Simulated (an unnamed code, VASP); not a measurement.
# PbSe: VASP beside the unnamed code

Contents of POSCAR:

```
PbSe
1.0
    0.0000000000      2.9960411529      2.9960411529
    2.9960411529      0.0000000000      2.9960411529
    2.9960411529      2.9960411529      0.0000000000
Pb Se
1 1
Direct
    0.0000000000      0.0000000000      0.0000000000
    0.5000000000      0.5000000000      0.5000000000
```

The input INCAR.step1:

```
  PREC = Accurate
  ENCUT = 520
  ISMEAR = -1
  SIGMA = 0.02
  LREAL = False
  LASPH = True
  NELM = 150
  MAGMOM = 0 0 0 0 0 0
  LSORBIT = True
  GGA_COMPAT = False
  NBANDS = 32
  GGA = PE
  ALGO = Normal
  EDIFF = 1E-4
  LWAVE = True
  LCHARG = False
```

Contents of INCAR.step2:

```
  PREC = Accurate
  ENCUT = 520
  EDIFF = 1E-7
  ISMEAR = -1
  SIGMA = 0.02
  LREAL = False
  LASPH = True
  NELM = 150
  ALGO = Normal
  ISIF = 2
  LWAVE = False
  LCHARG = True
  MAGMOM = 0 0 0 0 0 0
  LORBIT = 11
  LSORBIT = True
  GGA_COMPAT = False
  LORBMOM = True
  METAGGA = R2SCAN
  LMIXTAU = True
  LVHAR = True
  NBANDS = 32
  ISTART = 1
```

File KPOINTS:

```
regular mesh
0
Gamma
  8 8 8
```

Input for the unnamed code:

```yaml
crystal:
  lattice:
    - [0.0, 2.9960411529, 2.9960411529]
    - [2.9960411529, 0.0, 2.9960411529]
    - [2.9960411529, 2.9960411529, 0.0]
  atoms:
    - { symbol: Pb, position: [0.0, 0.0, 0.0] }
    - { symbol: Se, position: [0.5, 0.5, 0.5] }
kpoints:
  mp_grid: { grid: [8, 8, 8] }
  band_path:
    path:
      - [0.0, 0.0, 0.0]
      - [0.5, 0.0, 0.5]
      - [0.625, 0.25, 0.625]
      - [0.375, 0.375, 0.75]
      - [0.5, 0.5, 0.5]
      - [0.5, 0.25, 0.75]
      - [0.0, 0.0, 0.5]
    npoints: 1
hamiltonian:
  xc: r2scan
scf:
  occupations: { method: fermi_dirac, width: 0.02 }
  n_extra_bands: 8
magnetization:
  noncollinear: true
  spin_orbit: true
output:
  forces: true
  stress: true
  eigenvalues: true
  write_density: true
  write_potential: true
  elf: true
  volumetric_format: npy
```

Change from the starting cell: hydrostatic strain -3.0%.

Alike in both runs: task single point; functional r2SCAN; k mesh 8 × 8 × 8; occupations fermi-dirac, width 0.02 eV; non-collinear spin, spin-orbit coupling.

|  | VASP | unnamed code |
| --- | --- | --- |
| version | VASP 6.6.1 | unnamed code |
| potentials or method | VASP PAW PBE potentials, release 64 (Pb_d, Se) | plane waves, PAW |
| plane-wave cutoff (eV) | 520 | 500 |
| valence electrons in the cell | 20 | 30 |

```tsv
	VASP	unnamed code	unnamed code less VASP
pressure (GPa)	5.3	5.1	-0.22
```

VASP's potentials were made for PBE, not for r2SCAN. The functional is the same, so the differences come from potentials, cutoffs and numerics. VASP's potentials hold 20 valence electrons a cell and the unnamed code's 30, so a difference there can come from the potentials and not from the codes.

How long it took:

|  | VASP | unnamed code |
| --- | --- | --- |
| wall time | not given | 7 s |
| run on | 1 core | 2 threads |
| processor | AMD EPYC 7R43 (Zen 3) | AMD EPYC 7R13 (Zen 3) |
| GPUs | none | 1 NVIDIA H100 GPU |
| launch command | `mpirun -np 1 vasp_ncl > vasp.out` | not recorded |

Each run was timed once on a host shared with other jobs, which can slow it. A run may also have computed things that aren't shown. The unnamed code was a development build.
